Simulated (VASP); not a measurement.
The system is Na.

```
Na
1.0
     3.51000    0.00000    0.00000
     0.00000    3.51000    0.00000
     0.00000    0.00000    3.51000
Na
1
Direct
  0.00000 0.00000 0.00000
```

This isn't the form of Na at room conditions, which is bcc.

- Program: VASP 6.6.1
- Task: relaxation of cell and atoms
- Functional: LDA
- Potentials or basis: VASP PAW LDA potentials, release 64 (Na_pv)
- Cutoff: 500 eV
- k mesh: 7 × 7 × 7
- Occupations: fermi-dirac, width 0.05 eV
- Spin: no spin polarisation

At the start: pressure -1.0 GPa; volume 43.24 Å³/atom.

Q: Where does the relaxation end?

A: Over 4 steps the energy falls by 28.3 meV/atom and the volume is 35.44 Å³/atom (-18.1 %); space group Pm-3m (No. 221, to 0.1 Å) before and after.

The path:
```tsv
step	energy change (eV)	largest force (eV/Å)	pressure (GPa)	volume (Å³)
1	0.0000	0.0000	-1.03	43.24
2	-0.0101	0.0000	-0.89	41.53
3	-0.0275	0.0000	-0.21	36.67
4	-0.0283	0.0000	0.01	35.44
```

Final structure:
```
Na
1.0
     3.28458    0.00000    0.00000
     0.00000    3.28458    0.00000
     0.00000    0.00000    3.28458
Na
1
Direct
  0.00000 0.00000 0.00000
```

Caveat: the volume moved by over 15 % at a fixed basis, so the end points are rough.

Cost: the LDA cell relaxation behind this took 12 s of wall time on one MPI rank of Intel Xeon 8481C. Launch command: `mpirun -np 1 vasp_std > vasp.out`. The host was shared, so the time is rough.
